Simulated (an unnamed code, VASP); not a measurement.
One calculation of Sb, two programs

```
Sb
1.0
     5.45277    0.00000    0.00000
    -2.72639    4.72224    0.00000
     0.00000    0.00000    3.25290
Sb
3
Cartesian
  5.4528 0.0000 3.2529
  0.0000 3.1482 1.6265
  2.7264 1.5741 1.6265
```

Alike in both runs: task single point; functional LDA; k mesh 8 × 8 × 11; occupations fermi-dirac, width 0.1 eV; no spin polarisation.

|  | VASP | unnamed code |
| --- | --- | --- |
| version | VASP 6.6.1 | unnamed code |
| potentials or method | VASP PAW LDA potentials, release 64 (Sb), cutoff 520 eV | plane waves (420 eV) with PAW, scalar-relativistic |
| valence electrons in the cell | 15 | 45 |

The unnamed code gave:

- pressure (GPa): -4.7
- traceless stress, the component that is largest in VASP (GPa): -1.08

Problem. What did VASP give for the same quantities?

Solution. Pressure (GPa): -4.6; traceless stress, the component that is largest in VASP (GPa): -1.11.

LDA's correlation is that of Perdew and Zunger in VASP and of Perdew and Wang (1992) in the unnamed code. VASP's potentials hold 15 valence electrons a cell and the unnamed code's 45, so a difference there can come from the potentials and not from the codes.

Neither program's run includes spin-orbit coupling.

Run times:

|  | VASP | unnamed code |
| --- | --- | --- |
| wall time | not given | 4.1 s |
| run on | 1 core | 2 threads |
| processor | AMD EPYC 7R13 | Arm Neoverse V1 |
| launch command | `mpirun -np 1 vasp_std > vasp.out` | `dft run input.yaml --threads 2 --pin off --max-ram 5120MiB --backend cpu --events-out ev --progress --plain --runs-dir out` |

Each time is that of a single run on a host shared with other jobs, which can slow it. A time includes anything else that the run computed. The unnamed code was a development build.
